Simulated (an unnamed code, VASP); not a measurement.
# Two plane-wave programs on InGaP2

```xyz
4
Lattice="1.8395 1.0621 6.8243 -1.8395 1.0621 6.8243 0.0000 -2.1241 6.8243" Properties=species:S:1:pos:R:3 pbc="T T T"
In    0.0000    0.0000   10.2511
Ga    0.0000    0.0000    0.0013
P     0.0000    0.0000    2.4437
P     0.0000    0.0000   12.8951
```

Change from the starting cell: strain -0.080 along x and y, +0.040 along z, atoms carried along.

Alike in both runs: task single point; functional PBEsol; k mesh 12 × 12 × 12; occupations gaussian, width 0.05 eV; no spin polarisation.

|  | VASP | unnamed code |
| --- | --- | --- |
| version | VASP 6.6.1 | unnamed code |
| potentials or method | VASP PAW PBE potentials, release 64 (In_d, Ga_d, P) | scalar-relativistic, plane waves, PAW |
| plane-wave cutoff (eV) | 500 | 420 |
| valence electrons in the cell | 36 | 36 |

VASP gave:

```
gap on the k mesh at the Fermi level (eV)                     : 0.44
least direct gap on the mesh (eV)                             : 0.44
pressure (GPa)                                                : 14.4
traceless stress, the component that is largest in VASP (GPa) : -15.85
rms of the force components (eV/Å)                            : 0.855
```

**Question.** Estimate the unnamed code's values.

**Answer.** gap on the k mesh at the Fermi level (eV): 0.45; least direct gap on the mesh (eV): 0.45; pressure (GPa): 14.5; traceless stress, the component that is largest in VASP (GPa): -15.89; rms of the force components (eV/Å): 0.865.

VASP's potentials were made for PBE, not for PBEsol. Atom by atom the forces differ by 0.011 eV/Å (rms over components).

Run times:

|  | VASP | unnamed code |
| --- | --- | --- |
| wall time | not given | 33 s |
| run on | 1 core | 2 threads |
| processor | virtual AMD Turin | Intel Xeon at 2.5 GHz (Skylake/Cascade Lake) |
| launch command | `mpirun -np 1 vasp_std > vasp.out` | `dft run input.yaml --threads 2 --pin off --max-ram 5120MiB --backend cpu --events-out ev --progress --plain --runs-dir out` |

Each run was timed once on a shared host, so it is rough. A run may also have computed things that aren't shown. The unnamed code was a development build.
